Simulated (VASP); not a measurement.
# Ga2SiS (I4/mmm) in VASP: a series of runs

Ga2SiS is run at these levels: PBE; tasks: single point, relaxation of cell and atoms.

All numbers are computed with VASP 6.6.1; they aren't measurements. Logs are shortened: lines on timing, memory, paths and dates and some standing lists are left out, and cuts for length are marked.

**1. The cell of the first run**

It takes space group I4/mmm (No. 139, tetragonal). The conventional cell has a = 5.319 Å, b = 5.319 Å, c = 5.135 Å, α = 90.00°, β = 90.00°, γ = 90.00°. Within 3.4 Å of Ga (site symmetry mmm) lie 2 Ga at 2.57 Å and 2 Si at 2.66 Å and 2 S at 2.66 Å. Within 3.4 Å of Si (site symmetry 4/mmm) lie 2 S at 2.57 Å and 4 Ga at 2.66 Å. S (site symmetry 4/mmm) has 2 Si at 2.57 Å and 4 Ga at 2.66 Å within 3.4 Å.

The cell was generated, and may not be a known phase.

**2. Single point, PBE**

The input, INCAR:

```
  ALGO = Normal
  EDIFF = 1E-6
  ENCUT = 500
  GGA = PE
  GGA_COMPAT = False
  ISIF = 2
  ISMEAR = 0
  LASPH = True
  LCHARG = False
  LREAL = False
  LWAVE = False
  NBANDS = 26
  NELM = 120
  PREC = Accurate
  SIGMA = 0.15
```

The input, KPOINTS:

```
k-points
0
Gamma
  4 4 4
```

The input, POSCAR:

```
Ga2SiS
1.0
   -2.6593789709      2.6593789709      2.5673202768
    2.6593789709     -2.6593789709      2.5673202768
    2.6593789709      2.6593789709     -2.5673202768
Ga Si S
2 1 1
Direct
    0.5000000000      0.0000000000      0.5000000000
    0.0000000000      0.5000000000      0.5000000000
    0.0000000000      0.0000000000      0.0000000000
    0.5000000000      0.5000000000      0.0000000000
```

Potentials or basis: VASP PAW PBE potentials, release 64 (Ga_d, Si, S).

Run with:

```
$ cat potpaw_PBE.64/Ga_d/POTCAR potpaw_PBE.64/Si/POTCAR potpaw_PBE.64/S/POTCAR > POTCAR
$ mpirun -np 1 vasp_std > vasp.out
```

OUTCAR:

```text
EDIFF = 1E-6
   ENCUT = 500
   GGA = PE
   ISIF = 2
   ISMEAR = 0
   LASPH = True
   LREAL = False
   NELM = 120
   PREC = Accurate

 ion  position               nearest neighbor table
   1  0.500  0.000  0.500-   2 2.57   2 2.57   4 2.66   4 2.66   3 2.66   3 2.66
   2  0.000  0.500  0.500-   1 2.57   1 2.57   4 2.66   3 2.66   4 2.66   3 2.66
   3  0.000  0.000  0.000-   4 2.57   4 2.57   1 2.66   2 2.66   1 2.66   2 2.66
   4  0.500  0.500  0.000-   3 2.57   3 2.57   1 2.66   1 2.66   2 2.66   2 2.66

  LATTYP: Found a body centered tetragonal cell.
 ALAT       =     5.3187579418
 C/A-ratio  =     0.9653833865

  Lattice vectors:

 A1 = (  -2.6593789709,   2.6593789709,   2.5673202768)
 A2 = (   2.6593789709,  -2.6593789709,   2.5673202768)
 A3 = (   2.6593789709,   2.6593789709,  -2.5673202768)

Analysis of symmetry for initial positions (statically):
=====================================================================
 Subroutine PRICEL returns:
 Original cell was already a primitive cell.

 Routine SETGRP: Setting up the symmetry group for a
 body centered tetragonal supercell.

 Subroutine GETGRP returns: Found 16 space group operations
 (whereof 16 operations were pure point group operations)
 out of a pool of 16 trial point group operations.

The static configuration has the point symmetry D_4h.

Analysis of symmetry for dynamics (positions and initial velocities):
=====================================================================
 Subroutine PRICEL returns:
 Original cell was already a primitive cell.

 Routine SETGRP: Setting up the symmetry group for a
 body centered tetragonal supercell.

 Subroutine GETGRP returns: Found 16 space group operations
 (whereof 16 operations were pure point group operations)
 out of a pool of 16 trial point group operations.

The dynamic configuration has the point symmetry D_4h.

 Subroutine INISYM returns: Found 16 space group operations
 (whereof 16 operations are pure point group operations),
 and found     1 'primitive' translations

----------------------------------------------------------------------------------------

                                     Primitive cell

  volume of cell :      72.6274

  direct lattice vectors                    reciprocal lattice vectors
    -2.659378971  2.659378971  2.567320277     0.000000000  0.188013820  0.194755600
     2.659378971 -2.659378971  2.567320277     0.188013820  0.000000000  0.194755600
     2.659378971  2.659378971 -2.567320277     0.188013820  0.188013820  0.000000000

  length of vectors
     4.553649792  4.553649792  4.553649792     0.270700832  0.270700832  0.265891695

  position of ions in fractional coordinates (direct lattice)
     0.500000000  0.000000000  0.500000000
     0.000000000  0.500000000  0.500000000
     0.000000000  0.000000000  0.000000000
     0.500000000  0.500000000  0.000000000

  ion indices of the primitive-cell ions
   primitive index   ion index
                 1           1
                 2           2
                 3           3
                 4           4

----------------------------------------------------------------------------------------

 KPOINTS: k-points

Automatic generation of k-mesh.
 Grid dimensions read from file:
 generate k-points for:    4    4    4

 Generating k-lattice:

  Cartesian coordinates                     Fractional coordinates (reciprocal lattice)
     0.000000000  0.047003455  0.048688900     0.250000000  0.000000000  0.000000000
     0.047003455  0.000000000  0.048688900     0.000000000  0.250000000  0.000000000
     0.047003455  0.047003455  0.000000000     0.000000000  0.000000000  0.250000000

  Length of vectors
     0.067675208  0.067675208  0.066472924

  Shift w.r.t. Gamma in fractional coordinates (k-lattice)
     0.000000000  0.000000000  0.000000000

 Subroutine IBZKPT returns following result:
 ===========================================

 Found     13 irreducible k-points:

 Following reciprocal coordinates:
            Coordinates               Weight
  0.000000  0.000000  0.000000      1.000000
  0.250000  0.000000  0.000000      8.000000
  0.500000  0.000000  0.000000      4.000000
  0.250000  0.250000  0.000000      8.000000
  0.500000  0.250000 -0.000000     16.000000
 -0.250000  0.250000  0.000000      4.000000
  0.500000  0.500000  0.000000      2.000000
  0.250000  0.250000  0.250000      2.000000
 -0.250000  0.250000  0.250000      4.000000
  0.500000  0.500000  0.250000      4.000000
 -0.250000  0.500000  0.250000      8.000000
 -0.250000 -0.250000  0.250000      2.000000
  0.500000  0.500000  0.500000      1.000000
   k-points           NKPTS =     13   k-points in BZ     NKDIM =     13   number of bands    NBANDS=     26
   number of dos      NEDOS =    301   number of ions     NIONS =      4
   total plane-waves  NPLWV =  46656
   dimension x,y,z NGX =    36 NGY =   36 NGZ =   36
   dimension x,y,z NGXF=    72 NGYF=   72 NGZF=   72
   ions per type =               2   1   1
   NGX,Y,Z   is equivalent  to a cutoff of  13.14, 13.14, 13.14 a.u.
   NGXF,Y,Z  is equivalent  to a cutoff of  26.29, 26.29, 26.29 a.u.
 SYSTEM =  unknown system
   PREC   = accura    normal or accurate (medium, high low for compatibility)
   ISTART =      0    job   : 0-new  1-cont  2-samecut
   ICHARG =      2    charge: 1-file 2-atom 10-const
   ISPIN  =      1    spin polarized calculation?
   LNONCOLLINEAR =      F non collinear calculations
   LSORBIT =      F    spin-orbit coupling
   LASPH  =      T    aspherical Exc in radial PAW
   ENCUT  =  500.0 eV  36.75 Ry    6.06 a.u.   8.30  8.30  8.30*2*pi/ulx,y,z
   NELM   =    120;   NELMIN=  2; NELMDL= -5     # of ELM steps
   EDIFF  = 0.1E-05   stopping-criterion for ELM
   LREAL  =      F    real-space projection
   EDIFFG = 0.1E-04   stopping-criterion for IOM
   NSW    =      0    number of steps for IOM
   IBRION =     -1    ionic relax: 0-MD 1-quasi-New 2-CG
   NFREE  =      0    steps in history (QN), initial steepest desc. (CG)
   ISIF   =      2    stress and relaxation
   ISYM   =      2    0-nonsym 1-usesym 2-fastsym
   POTIM  = 0.5000    time-step for ionic-motion
   TEBEG  =    0.0;   TEEND  =   0.0 temperature during run
   PSTRESS=    0.0 pullay stress
   NELECT =      36.0000    total number of electrons
   NUPDOWN=      -1.0000    fix difference up-down
   EMIN   =  10.00;   EMAX   =-10.00  energy-range for DOS
   EFERMI =   0.00;   METHOD = LEGACY
   ISMEAR =     0;   SIGMA  =   0.15  broadening in eV -4-tet -1-fermi 0-gaus
   EFERMI_NEDOS =   21; number of points for ismear=-14 and -15
   IALGO  =     38    algorithm
   IMIX   =      4    mixing-type and parameters
     AMIX     =   0.40;   BMIX     =  1.00
     AMIX_MAG =   1.60;   BMIX_MAG =  1.00
  volume/ion in A,a.u.               =      18.16       122.53
  Fermi-wavevector in a.u.,A,eV,Ry     =   1.295614  2.448355 22.838938  1.678615
  Thomas-Fermi vector in A             =   2.427122
   LORBIT       =      0    0 simple, 1 ext, 2 COOP (PROOUT), +10 PAW based schemes
   GGA     = PE    functional components
   LHFCALC =     F    Hartree Fock is set to
   AEXX    =    0.0000 exact exchange contribution
   IVDW    =     0    specifies the selected vdW correction
   LEPSILON=     F    determine dielectric tensor
   LRPA    =     F    only Hartree local field effects (RPA)
 non-spin polarized calculation
 Gauss-broadening in eV      SIGMA  =   0.15
  energy-cutoff  :      500.00
  volume of cell :       72.63
 maximum number of plane-waves:      1870
 NGX is ok and might be reduce to    36

 number of electron      36.0000004 magnetization

 Free energy of the ion-electron system (eV)
  ---------------------------------------------------
  ext. energy  EPLUGINS =         0.00000000
  ---------------------------------------------------
  free energy    TOTEN  =       -15.30153970 eV

  energy without entropy =      -15.28060704  energy(sigma->0) =      -15.29107337

 E-fermi :   5.9889     XC(G=0): -10.6498

 val. band max:        5.9290308195   @ k =   0.5000   0.2500  -0.0000
 cond. band min:       6.0372982440   @ k =   0.5000   0.5000   0.5000
 fundamental gap:      0.1082674245
 Fermi energy:         5.9889053947

 k-point     1 :       0.0000    0.0000    0.0000
  band No.  band energies     occupation
      1      -8.9981      2.00000
      2      -8.7329      2.00000
      3      -8.7329      2.00000
      4      -8.7203      2.00000
      5      -8.6406      2.00000
      6      -8.6304      2.00000
[... 18 lines left out ...]
     25      12.8671      0.00000
     26      12.8671      0.00000

 k-point     2 :       0.2500    0.0000    0.0000
  band No.  band energies     occupation
      1      -8.9044      2.00000
      2      -8.7064      2.00000
      3      -8.6903      2.00000
      4      -8.6873      2.00000
      5      -8.6368      2.00000
      6      -8.6244      2.00000
[... 18 lines left out ...]
     25      12.4509      0.00000
     26      13.6251      0.00000

 k-point     3 :       0.5000    0.0000    0.0000
  band No.  band energies     occupation
      1      -8.7428      2.00000
      2      -8.6606      2.00000
      3      -8.6357      2.00000
      4      -8.6262      2.00000
      5      -8.6049      2.00000
      6      -8.6038      2.00000
[... 18 lines left out ...]
     25      12.7773      0.00000
     26      14.5136      0.00000

 k-point     4 :       0.2500    0.2500    0.0000
  band No.  band energies     occupation
      1      -8.7556      2.00000
      2      -8.6499      2.00000
      3      -8.6463      2.00000
      4      -8.6129      2.00000
      5      -8.6110      2.00000
      6      -8.5992      2.00000
[... 18 lines left out ...]
     25      13.3048      0.00000
     26      13.8695      0.00000
[... 177 lines left out ...]
      1      -8.8593      2.00000
      2      -8.8219      2.00000
      3      -8.6790      2.00000
      4      -8.6771      2.00000
      5      -8.6028      2.00000
      6      -8.5902      2.00000
[... 18 lines left out ...]
     25      13.7029      0.00000
     26      14.4537      0.00000

 k-point    12 :      -0.2500   -0.2500    0.2500
  band No.  band energies     occupation
      1      -8.8391      2.00000
      2      -8.6617      2.00000
      3      -8.6387      2.00000
      4      -8.6156      2.00000
      5      -8.6039      2.00000
      6      -8.6039      2.00000
[... 18 lines left out ...]
     25      13.8661      0.00000
     26      14.7215      0.00000

 k-point    13 :       0.5000    0.5000    0.5000
  band No.  band energies     occupation
      1      -8.9471      2.00000
      2      -8.8977      2.00000
      3      -8.7125      2.00000
      4      -8.7125      2.00000
      5      -8.5907      2.00000
      6      -8.5886      2.00000
[... 18 lines left out ...]
     25      14.4912      0.00000
     26      14.4912      0.00000

------------------------ aborting loop because EDIFF is reached ----------------------------------------

  FORCE on cell =-STRESS in cart. coord.  units (eV):
  Direction    XX          YY          ZZ          XY          YZ          ZX
  --------------------------------------------------------------------------------------
  -------------------------------------------------------------------------------------
  Total       -0.1400409     -0.1400409      0.0509310      0.0000000     -0.0000000      0.0000000
  in kB       -3.0893353     -3.0893353      1.1235497      0.0000000     -0.0000000      0.0000000
  external PRESSURE =      -1.6850403 kB  Pullay stress =       0.0000000 kB

 VOLUME and BASIS-vectors are now :
 -----------------------------------------------------------------------------
  energy-cutoff  :      500.00
  volume of cell :       72.63
      direct lattice vectors                 reciprocal lattice vectors
    -2.659378971  2.659378971  2.567320277     0.000000000  0.188013820  0.194755600
     2.659378971 -2.659378971  2.567320277     0.188013820  0.000000000  0.194755600
     2.659378971  2.659378971 -2.567320277     0.188013820  0.188013820  0.000000000

 POSITION                                       TOTAL-FORCE (eV/Angst)
 -----------------------------------------------------------------------------------
      0.00000      2.65938      0.00000         0.000000     -0.000000      0.000000
      2.65938      0.00000      0.00000        -0.000000      0.000000      0.000000
      0.00000      0.00000      0.00000        -0.000000     -0.000000      0.000000
      0.00000      0.00000      2.56732        -0.000000     -0.000000     -0.000000
 -----------------------------------------------------------------------------------
    total drift:                                0.000000      0.000000     -0.000000

  FREE ENERGIE OF THE ION-ELECTRON SYSTEM (eV)
  ---------------------------------------------------
  free  energy   TOTEN  =       -15.3015396998 eV

  energy  without entropy=      -15.2806070422  energy(sigma->0) =      -15.29107337
```

Wall time 39 s (1 thread of AMD EPYC (Zen 3), shared host); peak memory 0.18 GiB.

Results:

```
Free energy            : -15.3015 eV
Pressure               : -0.2 GPa
Band gap on the k mesh : zero (bands 18 and 19 overlap by 2.45 eV)
```

Stress tensor (GPa, compression positive):
```
-0.31  0.00  0.00
 0.00 -0.31  0.00
 0.00  0.00  0.11
```

Caveat: the k points lie up to 0.43 Å⁻¹ apart, too coarse for converged energies and pressures of a metal.

**3. Relaxation of cell and atoms, PBE**

This run uses another cell than the first one, of 20.01 Å³/atom.

The input, INCAR:

```
PREC = Accurate
ENCUT = 500
EDIFF = 1E-7
ISMEAR = 0
SIGMA = 0.15
LREAL = F
LASPH = T
NELM = 120
ALGO = Normal
ISIF = 3
LWAVE = F
LCHARG = F
GGA = PE
IBRION = 2
NSW = 36
EDIFFG = -0.08
GGA_COMPAT = F
NELMIN = 4
```

The input, KPOINTS:

```
Automatic mesh
0
Gamma
  4 4 4
```

The input, POSCAR:

```
Ga2SiS
1.0
   -2.2823088400      2.2823088400      3.8410585900
    2.2823088400     -2.2823088400      3.8410585900
    2.2823088400      2.2823088400     -3.8410585900
Ga Si S
2 1 1
Direct
    0.7358938900      0.7358938900      0.0000000000
    0.2641061100      0.2641061100      0.0000000000
    0.0000000000      0.0000000000      0.0000000000
    0.5000000000      0.5000000000      0.0000000000
```

Potentials or basis: VASP PAW PBE potentials, release 64 (Ga_d, Si, S).

Run with:

```
$ cat potpaw_PBE.64/Ga_d/POTCAR potpaw_PBE.64/Si/POTCAR potpaw_PBE.64/S/POTCAR > POTCAR
$ mpirun -np 1 vasp_std > vasp.out
```

Run time: 8.7 min. Hardware: 1 thread of Intel Xeon 8481C, shared host; peak memory 0.26 GiB.

Results (log left out):

| Quantity | Value |
| --- | --- |
| Free energy | -15.2104 eV |
| Relaxed volume | 18.35 Å³/atom |
| Relaxed cell | a = 6.392 Å, b = 6.392 Å, c = 6.392 Å, α = 147.91°, β = 147.91°, γ = 46.01° |
| Space group after relaxing (to 0.1 Å) | I4/mmm (No. 139) |
| Energy gained by relaxing | 1948.0 meV/atom |
| Ionic steps | 33 |
| Pressure after relaxing | 0.1 GPa |
| Largest force after relaxing | 0.076 eV/Å |
| Band gap on the k mesh | zero (bands 18 and 19 overlap by 3.96 eV) |

Forces in eV/Å, atoms in the order of the input:
```
Ga   0.000  0.000 -0.076
Ga   0.000  0.000  0.076
Si   0.000  0.000  0.000
S    0.000  0.000  0.000
```

The path:
```
step  energy change (eV)  largest force (eV/Å)  pressure (GPa)  volume (Å³)
   1              0.0000                6.3219           37.49        80.03
   2             -4.0089                0.1652          -11.86       135.05
   3             -5.4288                1.5856           -5.55       105.34
   4             -6.4301                0.6440           -6.68        95.02
   5             -6.4752                0.0008           14.42        64.82
   6             -7.3361                0.1511           -5.18        82.11
   7             -7.4101                0.3187           -2.85        77.78
   8             -7.4094                0.2910           -3.31        78.50
   9             -7.4754                0.3126            1.05        72.68
  10             -7.4769                0.3143            0.43        73.39
  11             -7.4891                0.2587            0.18        73.62
  12             -7.4952                0.1405           -0.17        74.02
  13             -7.5043                0.1376           -0.22        74.04
  14             -7.5335                0.0999           -0.19        74.11
  15             -7.5940                0.0781            0.00        74.21
  16             -7.4818                1.5248            1.58        74.32
  17             -7.6045                0.2813            0.19        74.24
  18             -7.6058                0.3867            0.29        74.25
  19             -7.6089                0.3952            0.29        74.26
  20             -7.6175                0.4227            0.30        74.29
  21             -7.6325                0.4879            0.32        74.34
  22             -7.6518                0.6610            0.39        74.43
  23             -7.6318                1.2032            0.80        74.54
  24             -7.6525                0.8104            0.49        74.47
  25             -7.6802                0.7235            0.29        74.54
  26             -7.7453                0.4855           -0.32        74.70
  27             -7.7806                0.0918           -1.46        74.94
  28             -7.7838                0.1716           -1.20        74.90
  29             -7.7866                0.1592           -0.90        74.59
  30             -7.7906                0.1292           -0.25        73.87
  31             -7.7885                0.0671            1.17        72.46
  32             -7.7914                0.1082            0.23        73.38
  33             -7.7919                0.0760            0.15        73.42
```

Final structure:
```
Ga Si S
1.0
    -1.76633    1.76633    5.88315
     1.76633   -1.76633    5.88315
     1.76633    1.76633   -5.88315
Ga Si S
2 1 1
Direct
  0.79156 0.79156 0.00000
  0.20844 0.20844 0.00000
  0.00000 0.00000 0.00000
  0.50000 0.50000 0.00000
```

Levels at points of the mesh, in eV from the Fermi level:
```
           k point  band 16  band 17  band 18  band 19  band 20  band 21
(0.00, 0.00, 0.00)    -4.11    -0.79     1.30     1.30     2.67     4.36
(0.50, 0.00, 0.00)    -2.85    -2.55    -0.14     0.60     0.86     3.37
(0.50, 0.50, 0.00)    -3.12    -3.07    -2.86    -2.43     0.34     1.97
(0.50, 0.50, 0.50)    -3.66    -0.61     0.46     1.80     1.80     2.53
```

Caveat: the k points lie up to 0.46 Å⁻¹ apart in the final cell, too coarse for converged energies and pressures of a metal; a cell axis changed by over 15 % at a fixed basis, so the end point is rough; the relaxation stopped at a loose force limit of 0.08 eV/Å, so its end isn't a converged minimum.

The gap in the log of VASP goes by the Fermi energy; the results here count the filled bands.